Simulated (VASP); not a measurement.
# SbC2 in VASP: single point with PBE

Aim: the single point of SbC2 with PBE.

Program: VASP 6.6.1. These are calculated values, not measurements. Logs are shortened: lines on timing, memory, paths and dates and some standing lists are left out, and cuts for length are marked.

## Step 1: The cell of the first run

The typed cell holds 6 atoms: a = 3.902 Å, b = 3.901 Å, c = 5.463 Å, α = 80.44°, β = 99.56°, γ = 90.91°.

## Step 2: Single point, PBE

File INCAR:

```
  PREC = Accurate
  ENCUT = 700
  EDIFF = 1E-6
  ISMEAR = 0
  SIGMA = 0.1
  LREAL = False
  LASPH = True
  NELM = 120
  ALGO = Normal
  ISIF = 2
  LWAVE = False
  LCHARG = True
  GGA = PE
  LELF = True
  LVHAR = True
  NBANDS = 32
  GGA_COMPAT = False
```

File KPOINTS:

```
regular mesh
0
Gamma
  6 6 4
```

File POSCAR:

```
SbC2
1.0
    2.1687995216     -1.7035290766     -2.7600804685
    1.7013542283     -2.1672650393      2.7616779802
   -3.8374079287     -3.8363922310      0.6346906130
Sb C
2 4
Direct
    0.4999995066      0.4999965610      0.5000001133
    1.0000024707     -0.0000033038      1.0000015759
    0.8715768075     -0.0139113059      0.5704059258
    0.5139193826      0.6284174628      1.0704268281
    0.1284223582      1.0139217528      0.4295884208
    0.4860794743      0.3715788331      0.9295771360
```

Potentials or basis: VASP PAW PBE potentials, release 64 (Sb_d_GW, C).

Run with:

```bash
> cat potpaw_PBE.64/Sb_d_GW/POTCAR potpaw_PBE.64/C/POTCAR > POTCAR
> mpirun -np 1 vasp_std > vasp.out
```

OUTCAR:

```text
PREC = Accurate
   ENCUT = 700
   EDIFF = 1E-6
   ISMEAR = 0
   LREAL = False
   LASPH = True
   NELM = 120
   ISIF = 2
   GGA = PE

 ion  position               nearest neighbor table
   1  0.500  0.500  0.500-   4 2.33   6 2.33   5 2.41   3 2.41   3 2.43   5 2.43   2 3.41   2 3.41

   2  0.000  1.000  0.000-   5 2.33   3 2.33   6 2.41   4 2.41   4 2.43   6 2.43   1 3.41   1 3.41

   3  0.872  0.986  0.570-   5 1.35   2 2.33   1 2.41   1 2.43
   4  0.514  0.628  0.070-   6 1.35   1 2.33   2 2.41   2 2.43
   5  0.128  0.014  0.430-   3 1.35   2 2.33   1 2.41   1 2.43
   6  0.486  0.372  0.930-   4 1.35   1 2.33   2 2.41   2 2.43

  LATTYP: Found a triclinic cell.
 ALAT       =     5.4631892824
 B/A-ratio  =     0.7140683898
 C/A-ratio  =     0.7141912571
 COS(alpha) =     0.0158042301
 COS(beta)  =     0.1660231389
 COS(gamma) =     0.1660301088

  Lattice vectors:

 A1 = (  -3.8374079287,  -3.8363922310,   0.6346906130)
 A2 = (   1.7013542283,  -2.1672650393,   2.7616779802)
 A3 = (  -2.1687995216,   1.7035290766,   2.7600804685)

Analysis of symmetry for initial positions (statically):
=====================================================================
 Subroutine PRICEL returns:
 Original cell was already a primitive cell.

 Routine SETGRP: Setting up the symmetry group for a
 triclinic supercell.

 Subroutine GETGRP returns: Found  1 space group operations
 (whereof  1 operations were pure point group operations)
 out of a pool of  2 trial point group operations.

The static configuration has the point symmetry C_1 .

Analysis of symmetry for dynamics (positions and initial velocities):
=====================================================================
 Subroutine PRICEL returns:
 Original cell was already a primitive cell.

 Routine SETGRP: Setting up the symmetry group for a
 triclinic supercell.

 Subroutine GETGRP returns: Found  1 space group operations
 (whereof  1 operations were pure point group operations)
 out of a pool of  2 trial point group operations.

The dynamic configuration has the point symmetry C_1 .

 Subroutine INISYM returns: Found  1 space group operations
 (whereof  1 operations are pure point group operations),
 and found     1 'primitive' translations

----------------------------------------------------------------------------------------

                                     Primitive cell

  volume of cell :      80.8578

  direct lattice vectors                    reciprocal lattice vectors
     2.168799522 -1.703529077 -2.760080468     0.114019131 -0.144420417 -0.183578337
     1.701354228 -2.167265039  2.761677980     0.144327002 -0.113965961  0.183748506
    -3.837407929 -3.836392231  0.634690613    -0.132163173 -0.132150507 -0.022286740

  length of vectors
     3.901762021  3.901090774  5.463189282     0.259920421  0.259965454  0.188222101

  position of ions in fractional coordinates (direct lattice)
     0.499999507  0.499996561  0.500000113
     0.000002471  0.999996696  0.000001576
     0.871576807  0.986088694  0.570405926
     0.513919383  0.628417463  0.070426828
     0.128422358  0.013921753  0.429588421
     0.486079474  0.371578833  0.929577136

  ion indices of the primitive-cell ions
   primitive index   ion index
                 1           1
                 2           2
                 3           3
                 4           4
                 5           5
                 6           6

----------------------------------------------------------------------------------------

 KPOINTS: regular mesh

Automatic generation of k-mesh.
 Grid dimensions read from file:
 generate k-points for:    6    6    4

 Generating k-lattice:

  Cartesian coordinates                     Fractional coordinates (reciprocal lattice)
     0.019003189 -0.024070069 -0.030596390     0.166666667  0.000000000 -0.000000000
     0.024054500 -0.018994327  0.030624751     0.000000000  0.166666667  0.000000000
    -0.033040793 -0.033037627 -0.005571685    -0.000000000 -0.000000000  0.250000000

  Length of vectors
     0.043320070  0.043327576  0.047055525

  Shift w.r.t. Gamma in fractional coordinates (k-lattice)
     0.000000000  0.000000000  0.000000000

 Subroutine IBZKPT returns following result:
 ===========================================

 Found     76 irreducible k-points:

 Following reciprocal coordinates:
            Coordinates               Weight
  0.000000  0.000000  0.000000      1.000000
  0.166667 -0.000000  0.000000      2.000000
  0.333333  0.000000  0.000000      2.000000
  0.500000  0.000000  0.000000      1.000000
 -0.000000  0.166667  0.000000      2.000000
  0.166667  0.166667  0.000000      2.000000
[... 16 lines left out ...]
  0.333333  0.000000  0.250000      2.000000
  0.500000  0.000000  0.250000      2.000000
 [... further k-points ...]
   k-points           NKPTS =     76   k-points in BZ     NKDIM =     76   number of bands    NBANDS=     32
   number of dos      NEDOS =    301   number of ions     NIONS =      6
   total plane-waves  NPLWV =  62208
   dimension x,y,z NGX =    36 NGY =   36 NGZ =   48
   dimension x,y,z NGXF=    72 NGYF=   72 NGZF=   96
   ions per type =               2   4
   NGX,Y,Z   is equivalent  to a cutoff of  15.34, 15.34, 14.61 a.u.
   NGXF,Y,Z  is equivalent  to a cutoff of  30.68, 30.68, 29.21 a.u.
 SYSTEM =  unknown system
   PREC   = accura    normal or accurate (medium, high low for compatibility)
   ISTART =      0    job   : 0-new  1-cont  2-samecut
   ICHARG =      2    charge: 1-file 2-atom 10-const
   ISPIN  =      1    spin polarized calculation?
   LNONCOLLINEAR =      F non collinear calculations
   LSORBIT =      F    spin-orbit coupling
   LASPH  =      T    aspherical Exc in radial PAW
   ENCUT  =  700.0 eV  51.45 Ry    7.17 a.u.   8.42  8.42 11.79*2*pi/ulx,y,z
   NELM   =    120;   NELMIN=  2; NELMDL= -5     # of ELM steps
   EDIFF  = 0.1E-05   stopping-criterion for ELM
   LREAL  =      F    real-space projection
   EDIFFG = 0.1E-04   stopping-criterion for IOM
   NSW    =      0    number of steps for IOM
   IBRION =     -1    ionic relax: 0-MD 1-quasi-New 2-CG
   NFREE  =      0    steps in history (QN), initial steepest desc. (CG)
   ISIF   =      2    stress and relaxation
   ISYM   =      2    0-nonsym 1-usesym 2-fastsym
   POTIM  = 0.5000    time-step for ionic-motion
   TEBEG  =    0.0;   TEEND  =   0.0 temperature during run
   PSTRESS=    0.0 pullay stress
   NELECT =      46.0000    total number of electrons
   NUPDOWN=      -1.0000    fix difference up-down
   EMIN   =  10.00;   EMAX   =-10.00  energy-range for DOS
   EFERMI =   0.00;   METHOD = LEGACY
   ISMEAR =     0;   SIGMA  =   0.10  broadening in eV -4-tet -1-fermi 0-gaus
   EFERMI_NEDOS =   21; number of points for ismear=-14 and -15
   IALGO  =     38    algorithm
   IMIX   =      4    mixing-type and parameters
     AMIX     =   0.40;   BMIX     =  1.00
     AMIX_MAG =   1.60;   BMIX_MAG =  1.00
  volume/ion in A,a.u.               =      13.48        90.94
  Fermi-wavevector in a.u.,A,eV,Ry     =   1.356501  2.563415 25.036012  1.840095
  Thomas-Fermi vector in A             =   2.483499
   LORBIT       =      0    0 simple, 1 ext, 2 COOP (PROOUT), +10 PAW based schemes
   GGA     = PE    functional components
   LHFCALC =     F    Hartree Fock is set to
   AEXX    =    0.0000 exact exchange contribution
   IVDW    =     0    specifies the selected vdW correction
   LEPSILON=     F    determine dielectric tensor
   LRPA    =     F    only Hartree local field effects (RPA)
 non-spin polarized calculation
 Gauss-broadening in eV      SIGMA  =   0.10
  energy-cutoff  :      700.00
  volume of cell :       80.86
 maximum number of plane-waves:      3417
 NGX is ok and might be reduce to    36
   NGX = 17   NGY = 17   NGZ = 23

 number of electron      46.0000006 magnetization

 Free energy of the ion-electron system (eV)
  ---------------------------------------------------
  ext. energy  EPLUGINS =         0.00000000
  ---------------------------------------------------
  free energy    TOTEN  =       -37.43820237 eV

  energy without entropy =      -37.42803924  energy(sigma->0) =      -37.43312081

 E-fermi :   6.8172     XC(G=0): -11.1284

 val. band max:        6.7892651461   @ k =   0.5000   0.1667   0.0000
 cond. band min:       6.8652317308   @ k =  -0.0000   0.1667   0.2500
 fundamental gap:      0.0759665847
 Fermi energy:         6.8172121714

 k-point     1 :       0.0000    0.0000    0.0000
  band No.  band energies     occupation
      1     -22.8824      2.00000
      2     -22.8798      2.00000
      3     -22.8639      2.00000
      4     -22.8501      2.00000
      5     -22.8269      2.00000
      6     -22.8249      2.00000
[... 24 lines left out ...]
     31      12.2685      0.00000
     32      12.7750      0.00000

 k-point     2 :       0.1667   -0.0000    0.0000
  band No.  band energies     occupation
      1     -22.8790      2.00000
      2     -22.8767      2.00000
      3     -22.8623      2.00000
      4     -22.8493      2.00000
      5     -22.8269      2.00000
      6     -22.8263      2.00000
[... 24 lines left out ...]
     31      12.1443      0.00000
     32      12.7772      0.00000

 k-point     3 :       0.3333    0.0000    0.0000
  band No.  band energies     occupation
      1     -22.8731      2.00000
      2     -22.8674      2.00000
      3     -22.8598      2.00000
      4     -22.8493      2.00000
      5     -22.8295      2.00000
      6     -22.8285      2.00000
[... 24 lines left out ...]
     31      13.2334      0.00000
     32      13.7758      0.00000

 k-point     4 :       0.5000    0.0000    0.0000
  band No.  band energies     occupation
      1     -22.8701      2.00000
      2     -22.8595      2.00000
      3     -22.8574      2.00000
      4     -22.8536      2.00000
      5     -22.8311      2.00000
      6     -22.8298      2.00000
[... 654 lines left out ...]
     31      12.7320      0.00000
     32      13.5557      0.00000

 k-point    23 :       0.3333    0.0000    0.2500
  band No.  band energies     occupation
      1     -22.8712      2.00000
      2     -22.8634      2.00000
      3     -22.8604      2.00000
      4     -22.8498      2.00000
      5     -22.8318      2.00000
      6     -22.8275      2.00000
[... 24 lines left out ...]
     31      13.2791      0.00000
     32      14.8172      0.00000

 k-point    24 :       0.5000    0.0000    0.2500
  band No.  band energies     occupation
      1     -22.8771      2.00000
      2     -22.8692      2.00000
      3     -22.8598      2.00000
      4     -22.8452      2.00000
      5     -22.8329      2.00000
      6     -22.8278      2.00000
[... 24 lines left out ...]
     31      14.3943      0.00000
     32      15.3008      0.00000

 [... further k-points ...]
[... 5 lines left out ...]
  --------------------------------------------------------------------------------------
  -------------------------------------------------------------------------------------
  Total        0.0235513      0.0236400      0.0043973     -0.0102249     -0.0250880     -0.0241426
  in kB        0.4666625      0.4684202      0.0871324     -0.2026047     -0.4971119     -0.4783787
  external PRESSURE =       0.3407384 kB  Pullay stress =       0.0000000 kB

 VOLUME and BASIS-vectors are now :
 -----------------------------------------------------------------------------
  energy-cutoff  :      700.00
  volume of cell :       80.86
      direct lattice vectors                 reciprocal lattice vectors
     2.168799522 -1.703529077 -2.760080468     0.114019131 -0.144420417 -0.183578337
     1.701354228 -2.167265039  2.761677980     0.144327002 -0.113965961  0.183748506
    -3.837407929 -3.836392231  0.634690613    -0.132163173 -0.132150507 -0.022286740

 POSITION                                       TOTAL-FORCE (eV/Angst)
 -----------------------------------------------------------------------------------
      0.01637     -3.85359      0.31814         0.000075     -0.000082      0.000035
      1.70135     -2.16727      2.76166         0.000051      0.000033      0.000078
      1.37908     -5.81017      0.67967        -0.048869     -0.005286      0.027700
      1.91349     -2.50761      0.36173        -0.005081     -0.048727      0.027746
     -1.34630     -1.89701     -0.04335         0.048643      0.005270     -0.027767
     -1.88077     -5.19958      0.27456         0.005181      0.048791     -0.027793
 -----------------------------------------------------------------------------------
    total drift:                                0.000009      0.000022      0.000016

  FREE ENERGIE OF THE ION-ELECTRON SYSTEM (eV)
  ---------------------------------------------------
  free  energy   TOTEN  =       -37.4382023741 eV

  energy  without entropy=      -37.4280392387  energy(sigma->0) =      -37.43312081
```

Wall time 4.5 min (1 thread of Intel Xeon Platinum 8259CL at 2.50GHz (Skylake/Cascade Lake), shared host); peak memory 0.44 GiB.

What came out:

- Free energy: -37.4382 eV
- Pressure: 0.0 GPa
- Largest force: 0.056 eV/Å
- Band gap on the k mesh: zero (bands 23 and 24 overlap by 3.18 eV)

Forces in eV/Å, atoms in the order of the input:
```
Sb   0.000  0.000  0.000
Sb   0.000  0.000  0.000
C   -0.049 -0.005  0.028
C   -0.005 -0.049  0.028
C    0.049  0.005 -0.028
C    0.005  0.049 -0.028
```

Caveat: spin-orbit coupling is left out, which moves the levels of the heavy elements.

The gap in the log of VASP goes by the Fermi energy; the results here count the filled bands.